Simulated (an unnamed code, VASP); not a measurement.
## One calculation of LuH2, two programs

File INCAR:

```
  PREC = Accurate
  ENCUT = 600
  EDIFF = 1E-6
  ISMEAR = 0
  SIGMA = 0.1
  LREAL = F
  LASPH = T
  NELM = 60
  ALGO = Normal
  ISIF = 3
  LWAVE = F
  LCHARG = F
  GGA = PS
  IVDW = 12
  IBRION = 2
  NSW = 80
  EDIFFG = -0.01
```

File KPOINTS:

```
regular mesh
0
Gamma
  11 11 11
```

POSCAR

```
LuH2
1.0
    0.0000000000      2.5165000000      2.5165000000
    2.5165000000      0.0000000000      2.5165000000
    2.5165000000      2.5165000000      0.0000000000
Lu H
1 2
Direct
    0.0000000000      0.0000000000      0.0000000000
    0.2500000000      0.2500000000      0.2500000000
    0.7500000000      0.7500000000      0.7500000000
```

Input for the unnamed code:

```yaml
crystal:
  lattice:
    - [0.0, 2.5165, 2.5165]
    - [2.5165, 0.0, 2.5165]
    - [2.5165, 2.5165, 0.0]
  atoms:
    - { symbol: Lu, position: [0.0, 0.0, 0.0] }
    - { symbol: H, position: [0.25, 0.25, 0.25] }
    - { symbol: H, position: [0.75, 0.75, 0.75] }
basis:
  ecutwfc: 435.382179935808
kpoints:
  mp_grid:
    grid: [11, 11, 11]
hamiltonian:
  xc: pbesol
  dispersion: d3bj
scf:
  occupations:
    method: gaussian
    width: 0.1
relax:
  cell: {}
```

Alike in both runs: task relaxation of cell and atoms; functional PBEsol; dispersion D3(BJ); k mesh 11 × 11 × 11; occupations gaussian, width 0.1 eV; no spin polarisation.

|  | VASP | unnamed code |
| --- | --- | --- |
| version | VASP 6.6.1 | unnamed code |
| potentials or method | VASP PAW PBE potentials, release 64 (Lu, H), cutoff 600 eV | plane waves, PAW |
| valence electrons in the cell | 27 | 27 |

|  | VASP | unnamed code | unnamed code less VASP |
| --- | --- | --- | --- |
| relaxed volume (Å³/atom) | 9.89 | 9.85 | -0.040 |
| relaxed length of the cell vector where the two differ most in proportion (Å) | 3.475 | 3.470 | -0.0047 |

VASP's potentials were made for PBE, not for PBEsol.

Spin-orbit coupling is off throughout.
